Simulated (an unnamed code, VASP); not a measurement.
## SiO2: VASP beside the unnamed code

```xyz
6
Lattice="4.2050 0.0000 0.0000 0.0000 4.2050 0.0000 0.0000 0.0000 2.5336" Properties=species:S:1:pos:R:3 pbc="T T T"
Si    2.1025    2.1025    1.2668
Si    0.0000    0.0000    0.0000
O     2.9201    2.9201    0.0000
O     0.8176    3.3874    1.2668
O     1.2849    1.2849    0.0000
O     3.3874    0.8176    1.2668
```

Alike in both runs: task single point; functional LDA; k mesh 6 × 6 × 8; occupations gaussian, width 0.05 eV; no spin polarisation.

```csv
,VASP,unnamed code
version,VASP 6.6.1,unnamed code
potentials or method,"VASP PAW LDA potentials, release 64 (Si, O_h)","scalar-relativistic, plane waves, PAW"
plane-wave cutoff (eV),1340,520
valence electrons in the cell,32,32
```

```tsv
	VASP	unnamed code	unnamed code less VASP
gap on the k mesh at the Fermi level (eV)	6.46	6.44	-0.018
least direct gap on the mesh (eV)	6.46	6.44	-0.018
pressure (GPa)	13.4	12.8	-0.63
traceless stress, the component that is largest in VASP (GPa)	24.03	23.65	-0.384
rms of the force components (eV/Å)	0.043	0.058	+0.0150
```

The unnamed code warns that its potentials were made for another functional, while VASP's fit it. LDA's correlation is that of Perdew and Zunger in VASP and of Perdew and Wang (1992) in the unnamed code. Atom by atom the forces differ by 0.015 eV/Å (rms over components).

Time and hardware:

- unnamed code: 3.7 s of wall time on 2 threads of an Arm Neoverse N1, started by `dft run input.yaml --threads 2 --pin off --max-ram 4096MiB --backend cpu --events-out ev --progress --plain --runs-dir out`.

Each time is that of a single run on a host shared with other jobs, which can slow it. A time includes anything else that the run computed. The unnamed code was a development build. These times show the scale of the cost.
